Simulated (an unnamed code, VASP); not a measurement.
## Ge2As in VASP and in the unnamed code

```
CELL_PARAMETERS angstrom
-1.71544 1.71544 5.04945
1.71544 -1.71544 5.04945
1.71544 1.71544 -5.04945
ATOMIC_POSITIONS crystal
Ge 0.64816 0.64816 0.00000
Ge 0.35184 0.35184 0.00000
As 0.00000 0.00000 0.00000
```

Alike in both runs: functional PBE; k mesh 18 × 18 × 18; occupations gaussian, width 0.1 eV; no spin polarisation.

The unnamed code relaxed the structure, and its values are those at the end. VASP's run is a single point on that final structure, the one shown.

```csv
,VASP,unnamed code
version,VASP 6.6.1,unnamed code
potentials or method,"VASP PAW PBE potentials, release 64 (Ge_d, As)","scalar-relativistic, plane waves, PAW"
plane-wave cutoff (eV),520,420
valence electrons in the cell,33,43
```

```csv
,VASP,unnamed code,unnamed code less VASP
gap on the k mesh at the Fermi level (eV),none,none,-
pressure (GPa),0.0,0.0,+0.04
rms of the force components (eV/Å),0.003,0.001,-0.0021
```

A gap of «none» marks a metal or a gap that the smearing closes. With one functional, cell and mesh, what is left measures potentials, basis and numerics. VASP's potentials hold 33 valence electrons a cell and the unnamed code's 43, so a difference there can come from the potentials and not from the codes.

Run times:

- unnamed code: 9.0 min of wall time on 1 thread of an Intel Xeon Platinum 8488C (Sapphire Rapids), started by `dft run input.yaml --threads 1 --pin off --max-ram 2560MiB --backend cpu --events-out ev --progress --plain --runs-dir out`.

Each run was timed once on a shared host, so it is rough. The unnamed code's time covers its whole relaxation, of 16 steps. The unnamed code was a development build.
